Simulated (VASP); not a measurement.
# InP in VASP: a series of runs, part 2 of 2

VASP 6.6.1. Earlier steps stand in the parts before.

### 3 Single point, LDA

This run uses another cell than the first one.

Contents of INCAR:

```
ALGO     = Normal         # electronic algorithm
DIPOL    = 0.5 0.5 0.500
EDIFF    = 1E-6           # SCF threshold, eV
ENCUT    = 400            # plane-wave cutoff, eV
GGA      = CA             # functional
GGA_COMPAT= F            
IDIPOL   = 3            
ISIF     = 2              # what is computed and relaxed
ISMEAR   = 0              # smearing method
LASPH    = T              # aspherical terms in the spheres
LCHARG   = F              # write CHGCAR
LDIPOL   = T            
LREAL    = F              # projectors in reciprocal space
LWAVE    = F              # write WAVECAR
NBANDS   = 16             # bands
NELM     = 120            # most SCF steps
NELMDL   = -8           
PREC     = Accurate       # precision mode
SIGMA    = 0.02           # smearing width, eV
```

Contents of KPOINTS:

```
k-points
0
Gamma
  9 9 1
```

Contents of POSCAR:

```
InP
1.0
    4.2120000000      0.0000000000      0.0000000000
   -2.1060000000      3.6476990007      0.0000000000
    0.0000000000      0.0000000000     28.0000000000
In P
1 1
Direct
    0.3333333333      0.6666666667      0.5051071429
    0.6666666667      0.3333333333      0.4948928571
```

Potentials or basis: VASP PAW LDA potentials, release 64 (In_d, P).

Command:

```console
$ cat potpaw_LDA.64/In_d/POTCAR potpaw_LDA.64/P/POTCAR > POTCAR
$ mpirun -np 1 vasp_std > vasp.out
```

OUTCAR:

```text
EDIFF = 1E-6
   ENCUT = 400
   GGA = CA
   ISIF = 2
   ISMEAR = 0
   LASPH = T
   LREAL = F
   NELM = 120
   NELMDL = -8
   PREC = Accurate

 ion  position               nearest neighbor table
   1  0.333  0.667  0.505-   2 2.45   2 2.45   2 2.45
   2  0.667  0.333  0.495-   1 2.45   1 2.45   1 2.45

  LATTYP: Found a hexagonal cell.
 ALAT       =     4.2120000000
 C/A-ratio  =     6.6476733143

  Lattice vectors:

 A1 = (   4.2120000000,   0.0000000000,   0.0000000000)
 A2 = (  -2.1060000000,   3.6476990007,   0.0000000000)
 A3 = (   0.0000000000,   0.0000000000,  28.0000000000)

Analysis of symmetry for initial positions (statically):
=====================================================================
 Subroutine PRICEL returns:
 Original cell was already a primitive cell.

 Routine SETGRP: Setting up the symmetry group for a
 hexagonal supercell.

 Subroutine GETGRP returns: Found  6 space group operations
 (whereof  6 operations were pure point group operations)
 out of a pool of 24 trial point group operations.

The static configuration has the point symmetry C_3v.

Analysis of symmetry for dynamics (positions and initial velocities):
=====================================================================
 Subroutine PRICEL returns:
 Original cell was already a primitive cell.

 Routine SETGRP: Setting up the symmetry group for a
 hexagonal supercell.

 Subroutine GETGRP returns: Found  6 space group operations
 (whereof  6 operations were pure point group operations)
 out of a pool of 24 trial point group operations.

The dynamic configuration has the point symmetry C_3v.

 Subroutine INISYM returns: Found  6 space group operations
 (whereof  6 operations are pure point group operations),
 and found     1 'primitive' translations

----------------------------------------------------------------------------------------

                                     Primitive cell

  volume of cell :     430.1950

[... 101 lines left out ...]
   LHFCALC =     F    Hartree Fock is set to
   AEXX    =    0.0000 exact exchange contribution
   IVDW    =     0    specifies the selected vdW correction
   LEPSILON=     F    determine dielectric tensor
   LRPA    =     F    only Hartree local field effects (RPA)
 non-spin polarized calculation
 Gauss-broadening in eV      SIGMA  =   0.02
  energy-cutoff  :      400.00
  volume of cell :      430.20
 maximum number of plane-waves:      7854
 NGX is ok and might be reduce to    28
   NGX = 13   NGY = 13   NGZ = 91

 dipolmoment           0.000000      0.000000      0.000001 electrons x Angstroem

 number of electron      17.9999990 magnetization

 dipolmoment           0.000000      0.000000     -0.045821 electrons x Angstroem

 Free energy of the ion-electron system (eV)
  ---------------------------------------------------
  ext. energy  EPLUGINS =         0.00000000
  ---------------------------------------------------
  free energy    TOTEN  =        -8.51759887 eV

  energy without entropy =       -8.51759887  energy(sigma->0) =       -8.51759887

 E-fermi :  -4.0902     XC(G=0):  -1.5969

 val. band max:       -4.1799979035   @ k =   0.3333   0.3333   0.0000
 cond. band min:      -3.5938430737   @ k =   0.0000   0.0000   0.0000
 fundamental gap:      0.5861548299
 Fermi energy:        -4.0902251702

 k-point     1 :       0.0000    0.0000    0.0000
  band No.  band energies     occupation
      1     -18.5107      2.00000
      2     -18.3789      2.00000
      3     -18.3789      2.00000
      4     -18.2433      2.00000
      5     -18.2433      2.00000
      6     -14.4787      2.00000
[... 205 lines left out ...]
      3     -18.3109      2.00000
      4     -18.2637      2.00000
      5     -18.2505      2.00000
      6     -12.9168      2.00000
[... 8 lines left out ...]
     15       3.3941      0.00000
     16       3.8691      0.00000

------------------------ aborting loop because EDIFF is reached ----------------------------------------

 vacuum level on the upper side and lower side of the slab       (xc-potential included)        -0.272         0.257

  FORCE on cell =-STRESS in cart. coord.  units (eV):
  Direction    XX          YY          ZZ          XY          YZ          ZX
  --------------------------------------------------------------------------------------
  -------------------------------------------------------------------------------------
  Total       -1.0463101     -1.0463101      0.0034373     -0.0000000      0.0000000      0.0000000
  in kB       -3.8967774     -3.8967774      0.0128016     -0.0000000      0.0000000      0.0000000
  external PRESSURE =      -2.5935844 kB  Pullay stress =       0.0000000 kB

 VOLUME and BASIS-vectors are now :
 -----------------------------------------------------------------------------
  energy-cutoff  :      400.00
  volume of cell :      430.20
      direct lattice vectors                 reciprocal lattice vectors
     4.212000000  0.000000000  0.000000000     0.237416904  0.137072713  0.000000000
    -2.106000000  3.647699001  0.000000000     0.000000000  0.274145427  0.000000000
     0.000000000  0.000000000 28.000000000     0.000000000  0.000000000  0.035714286

 POSITION                                       TOTAL-FORCE (eV/Angst)
 -----------------------------------------------------------------------------------
     -0.00000      2.43180     14.14300        -0.000000      0.000000      0.071491
      2.10600      1.21590     13.85700         0.000000     -0.000000     -0.071491
 -----------------------------------------------------------------------------------
    total drift:                               -0.000000      0.000001     -0.000385

  FREE ENERGIE OF THE ION-ELECTRON SYSTEM (eV)
  ---------------------------------------------------
  free  energy   TOTEN  =        -8.5175988665 eV

  energy  without entropy=       -8.5175988665  energy(sigma->0) =       -8.51759887

 vacuum level on the upper side and lower side of the slab         0.911         1.451
```

stdout:

```text
POSCAR found type information on POSCAR InP
 POSCAR found :  2 types and       2 ions
 scaLAPACK will be used
 LDA part: xc-table for (Slater(with rela. corr.)+CA(PZ))
 , standard interpolation
 POSCAR, INCAR and KPOINTS ok, starting setup
 FFT: planning ... GRIDC
 FFT: planning ... GRID_SOFT
 FFT: planning ... GRID
 WAVECAR not read
 entering main loop
```

Run time: 1.9 min. Hardware: 1 thread of Intel Xeon 8481C, shared host; peak memory 0.32 GiB.

Results:

* Free energy: -8.5176 eV
* Largest force: 0.071 eV/Å
* Band gap on the k mesh: 0.59 eV (least direct gap 1.06 eV)

Forces on the atoms (eV/Å):
```
In   0.000  0.000  0.071
P    0.000  0.000 -0.071
```

Caveat: semilocal functionals underestimate gaps, and a narrow one can read as zero; spin-orbit coupling is left out, which moves the levels of the heavy elements.

### 4 Single point, LDA

This run uses another cell than the first one.

Contents of INCAR:

```
PREC = Accurate ; ENCUT = 400
EDIFF = 1E-6 ; ISMEAR = 0
SIGMA = 0.02 ; LREAL = F
LASPH = T ; NELM = 120
ALGO = Normal ; ISIF = 2
LWAVE = F ; LCHARG = F
LDIPOL = T ; IDIPOL = 3
DIPOL = 0.5 0.5 0.500 ; GGA = CA
NBANDS = 16 ; GGA_COMPAT = F
NELMDL = -8
```

Contents of KPOINTS:

```
regular mesh
0
Gamma
  9 9 1
```

Contents of POSCAR:

```
InP
1.0
    4.0120000000      0.0000000000      0.0000000000
   -2.0060000000      3.4744939200      0.0000000000
    0.0000000000      0.0000000000     28.0000000000
In P
1 1
Direct
    0.3333333333      0.6666666667      0.5178571429
    0.6666666667      0.3333333333      0.4821428571
```

Command:

```console
$ cat potpaw_LDA.64/In_d/POTCAR potpaw_LDA.64/P/POTCAR > POTCAR
$ mpirun -np 1 vasp_std > vasp.out
```

It took 68 s on 1 thread of Intel Xeon 8481C, shared host; peak memory 0.31 GiB.

The run converged. Its results:

```yaml
Free_energy: -8.2071 eV
Largest_force: 1.480 eV/Å
Band_gap_on_the_k_mesh: 0.62 eV (least direct gap 0.92 eV)
```

Forces on the atoms (eV/Å):
```
In   0.000  0.000 -1.480
P    0.000  0.000  1.480
```

Levels at points of the mesh, in eV from the valence-band top:
| k point | band 5 | band 6 | band 7 | band 8 | band 9 | band 10 | band 11 | band 12 | band 13 | band 14 |
| --- | --- | --- | --- | --- | --- | --- | --- | --- | --- | --- |
| (0.00, 0.00, 0.00) | -14.15 | -10.67 | -3.60 | 0.00 | 0.00 | 0.92 | 2.50 | 3.68 | 4.16 | 4.96 |

Caveat: semilocal functionals underestimate gaps, and a narrow one can read as zero; spin-orbit coupling is left out, which moves the levels of the heavy elements.

### 5 Single point, LDA

This run uses another cell than the first one.

Contents of INCAR:

```
PREC     = Accurate       # precision mode
ENCUT    = 400            # plane-wave cutoff, eV
EDIFF    = 1E-6           # SCF threshold, eV
ISMEAR   = 0              # smearing method
SIGMA    = 0.02           # smearing width, eV
LREAL    = F              # projectors in reciprocal space
LASPH    = T              # aspherical terms in the spheres
NELM     = 120            # most SCF steps
ALGO     = Normal         # electronic algorithm
ISIF     = 2              # what is computed and relaxed
LWAVE    = F              # write WAVECAR
LCHARG   = F              # write CHGCAR
LDIPOL   = T            
IDIPOL   = 3            
DIPOL    = 0.5 0.5 0.500
GGA      = CA             # functional
NBANDS   = 16             # bands
GGA_COMPAT= F            
NELMDL   = -8
```

KPOINTS is that of step 4.

Contents of POSCAR:

```
InP
1.0
    4.1450000000      0.0000000000      0.0000000000
   -2.0725000000      3.5896752987      0.0000000000
    0.0000000000      0.0000000000     28.0000000000
In P
1 1
Direct
    0.3333333333      0.6666666667      0.5178571429
    0.6666666667      0.3333333333      0.4821428571
```

Command:

```console
$ cat potpaw_LDA.64/In_d/POTCAR potpaw_LDA.64/P/POTCAR > POTCAR
$ mpirun -np 1 vasp_std > vasp.out
```

Wall time 97 s (1 thread of Intel Xeon 8481C, shared host); peak memory 0.31 GiB.

The run converged. Its results:

| Property | Result |
| --- | --- |
| Free energy | -8.1425 eV |
| Largest force | 1.702 eV/Å |
| Band gap on the k mesh | 0.78 eV (least direct gap 1.03 eV) |

Forces on the atoms (eV/Å):
```
In   0.000  0.000 -1.702
P    0.000  0.000  1.702
```

Levels at points of the mesh, in eV from the valence-band top:
| k point | band 6 | band 7 | band 8 | band 9 | band 10 | band 11 | band 12 | band 13 |
| --- | --- | --- | --- | --- | --- | --- | --- | --- |
| (0.00, 0.00, 0.00) | -10.19 | -3.29 | 0.00 | 0.00 | 1.03 | 2.36 | 3.94 | 4.42 |

Caveat: semilocal functionals underestimate gaps, and a narrow one can read as zero; spin-orbit coupling is left out, which moves the levels of the heavy elements.

### 6 Summary

```csv
cell,gap on the mesh (eV),largest force (eV/Å)
"a = 3.879, b = 3.879, c = 28.000 Å, angles 90.0, 90.0, 120.0°, 2 atoms, atomic positions A",2.17,0.60
"a = 4.212, b = 4.212, c = 28.000 Å, angles 90.0, 90.0, 120.0°, 2 atoms, atomic positions A",0.59,0.07
"a = 4.012, b = 4.012, c = 28.000 Å, angles 90.0, 90.0, 120.0°, 2 atoms, atomic positions B",0.62,1.48
"a = 4.145, b = 4.145, c = 28.000 Å, angles 90.0, 90.0, 120.0°, 2 atoms, atomic positions B",0.78,1.70
```

Alike in all rows: task single point; level LDA; potentials or basis VASP PAW LDA potentials, release 64 (In_d, P); no spin polarisation; k mesh 9 × 9 × 1; cutoff (eV) 400; smearing gaussian 0.02 eV.

Caveats: spin-orbit coupling is left out, which moves the levels of the heavy elements; semilocal functionals underestimate gaps, and a narrow one can read as zero (at least some runs).

Total energies depend on the potentials used, so only differences within one code and one set of settings carry meaning.
